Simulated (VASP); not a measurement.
Runs of VASP 6.6.1 on BN. The structure is that of space group P6_3/mmc (No. 194), or close to it. The cells are those of the table. 

```tsv
task	cell	k mesh	gap on the mesh (eV)	pressure (GPa)
single point	a = 2.506, b = 2.506, c = 6.615 Å, angles 90.0, 90.0, 120.0°, 4 atoms	18 × 18 × 6	4.23	(b)
single point	a = 2.468, b = 2.468, c = 5.168 Å, angles 90.0, 90.0, 120.0°, 4 atoms	18 × 18 × 6	3.90	25.0
single point	a = 2.475, b = 2.475, c = 5.342 Å, angles 90.0, 90.0, 120.0°, 4 atoms	18 × 18 × 6	3.96	(a)
relaxation of cell and atoms	relaxed to 12.5 GPa from a = 2.494, b = 2.494, c = 5.593 Å, angles 90.0, 90.0, 120.0°, 4 atoms	12 × 12 × 4	4.01	12.5
```

Alike in all rows: level PBE+D3(BJ); potentials or basis VASP PAW PBE potentials, release 64 (B, N); no spin polarisation; cutoff (eV) 600; smearing gaussian 0.02 eV.

**Question.** Fill in the values left out.

**Answer.** (a) 18.7; (b) -0.1.

Caveats: the cell stands under pressure (at least some runs); the cell is relaxed towards a set pressure, so the run minimises the enthalpy, not the energy (at least some runs).

A k mesh can miss the band edges.

Wall times with 4 atoms in the input: PBE+D3(BJ) single point (3 runs), 48 to 74 s each; PBE+D3(BJ) cell relaxation, 86 s. They ran on one MPI rank of Intel Xeon 8481C. Launch command: `mpirun -np 1 vasp_std > vasp.out`. Each time covers all that its run computed. The hosts were shared with other jobs.
